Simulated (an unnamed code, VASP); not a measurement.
One calculation of Te2Pt, two programs

File INCAR:

```
SYSTEM = Te2Pt
ALGO = Normal ; DIPOL = 0.5 0.5 0.500
EDIFF = 1E-6 ; ENCUT = 400
GGA = PE ; GGA_COMPAT = .False.
IDIPOL = 3 ; ISIF = 2
ISMEAR = 0 ; IVDW = 12
LASPH = .True. ; LCHARG = .False.
LDIPOL = .True. ; LREAL = .False.
LWAVE = .False. ; NBANDS = 56
NELM = 120 ; NELMDL = -8
PREC = Accurate ; SIGMA = 0.1
```

KPOINTS

```
k-points
0
Gamma
  12 12 1
  0 0 0
```

POSCAR

```
Te2Pt
1.0
    4.0336594709      0.0000000000      0.0000000000
   -2.0168297355      3.4932515720      0.0000000000
    0.0000000000      0.0000000000     62.0069878260
Te Pt
8 4
Direct
    0.6666666667      0.3333333333      0.3537635891
    0.3333333333      0.6666666667      0.3980284601
    0.6666666667      0.3333333333      0.4366583776
    0.3333333333      0.6666666667      0.4808287450
    0.6666666667      0.3333333333      0.5191712550
    0.3333333333      0.6666666667      0.5633416224
    0.6666666667      0.3333333333      0.6019715399
    0.3333333333      0.6666666667      0.6462364109
    0.0000000000      0.0000000000      0.3762473730
    0.0000000000      0.0000000000      0.4586945921
    0.0000000000      0.0000000000      0.5413054079
    0.0000000000      0.0000000000      0.6237526270
```

Input for the unnamed code:

```yaml
crystal:
  lattice:
    - [4.0336594978, 0.0, 0.0]
    - [-2.0168297489, 3.4932515953, 0.0]
    - [0.0, 0.0, 62.0069878368]
  atoms:
    - { symbol: Te, position: [0.6666666667, 0.3333333333, 0.3537635951] }
    - { symbol: Pt, position: [0.0, 0.0, 0.3762473793] }
    - { symbol: Te, position: [0.3333333333, 0.6666666667, 0.3980284658] }
    - { symbol: Te, position: [0.6666666667, 0.3333333333, 0.4366583792] }
    - { symbol: Pt, position: [0.0, 0.0, 0.4586945931] }
    - { symbol: Te, position: [0.3333333333, 0.6666666667, 0.4808287456] }
    - { symbol: Te, position: [0.6666666667, 0.3333333333, 0.5191712544] }
    - { symbol: Pt, position: [0.0, 0.0, 0.5413054069] }
    - { symbol: Te, position: [0.3333333333, 0.6666666667, 0.5633416208] }
    - { symbol: Te, position: [0.6666666667, 0.3333333333, 0.6019715342] }
    - { symbol: Pt, position: [0.0, 0.0, 0.6237526207] }
    - { symbol: Te, position: [0.3333333333, 0.6666666667, 0.6462364049] }
  periodic: [true, true, false]
basis:
  ecutwfc: 420
kpoints:
  mp_grid: { grid: [12, 12, 1] }
  band_path:
    path:
      - [0.0, 0.0, 0.0]
      - [0.05, 0.0, 0.0]
      - [0.1, 0.0, 0.0]
      - [0.15, 0.0, 0.0]
      - [0.2, 0.0, 0.0]
      - [0.25, 0.0, 0.0]
      - [0.3, 0.0, 0.0]
      - [0.35, 0.0, 0.0]
      - [0.4, 0.0, 0.0]
      - [0.45, 0.0, 0.0]
      - [0.5, 0.0, 0.0]
      - [0.4833333333, 0.0333333333, 0.0]
      - [0.4666666667, 0.0666666667, 0.0]
      - [0.45, 0.1, 0.0]
      - [0.4333333333, 0.1333333333, 0.0]
      - [0.4166666667, 0.1666666667, 0.0]
      - [0.4, 0.2, 0.0]
      - [0.3833333333, 0.2333333333, 0.0]
      - [0.3666666667, 0.2666666667, 0.0]
      - [0.35, 0.3, 0.0]
      - [0.3333333333, 0.3333333333, 0.0]
      - [0.3, 0.3, 0.0]
      - [0.2666666667, 0.2666666667, 0.0]
      - [0.2333333333, 0.2333333333, 0.0]
      - [0.2, 0.2, 0.0]
      - [0.1666666667, 0.1666666667, 0.0]
      - [0.1333333333, 0.1333333333, 0.0]
      - [0.1, 0.1, 0.0]
      - [0.0666666667, 0.0666666667, 0.0]
      - [0.0333333333, 0.0333333333, 0.0]
    npoints: 1
hamiltonian:
  xc: pbe
  dispersion: d3bj
scf:
  occupations: { method: gaussian, width: 0.1 }
  n_extra_bands: 6
output:
  forces: true
  stress: true
  eigenvalues: true
  write_density: true
  write_potential: true
  elf: true
  volumetric_format: npy
```

Alike in both runs: task single point; functional PBE; dispersion D3(BJ); k mesh 12 × 12 × 1; occupations gaussian, width 0.1 eV; no spin polarisation.

```csv
,VASP,unnamed code
version,VASP 6.6.1,unnamed code
potentials or method,"VASP PAW PBE potentials, release 64 (Te, Pt)","scalar-relativistic, plane waves, PAW"
plane-wave cutoff (eV),400,420
valence electrons in the cell,88,200
```

|  | VASP | unnamed code | unnamed code less VASP |
| --- | --- | --- | --- |
| gap on the k mesh at the Fermi level (eV) | none | none | - |
| rms of the force components (eV/Å) | 0.005 | 0.000 | -0.0048 |

A gap of «none» marks a metal or a gap that the smearing closes. VASP's potentials hold 88 valence electrons a cell and the unnamed code's 200, so a difference there can come from the potentials and not from the codes. The unnamed code's warnings: xc potential rough in thin density.

Spin-orbit coupling is off throughout.

Run times:

|  | unnamed code | VASP |
| --- | --- | --- |
| wall time | 52 s | not given |
| run on | 8 threads | 1 core |
| processor | Arm Neoverse V1 | virtual AMD Turin |
| launch command | `dft run input.yaml --threads 8 --pin off --max-ram 22528MiB --backend cpu --events-out ev --progress --plain --runs-dir out` | `mpirun -np 1 vasp_std > vasp.out` |

Each time is that of a single run on a host shared with other jobs, which can slow it. A run may also have computed things that aren't shown. The unnamed code was a development build.
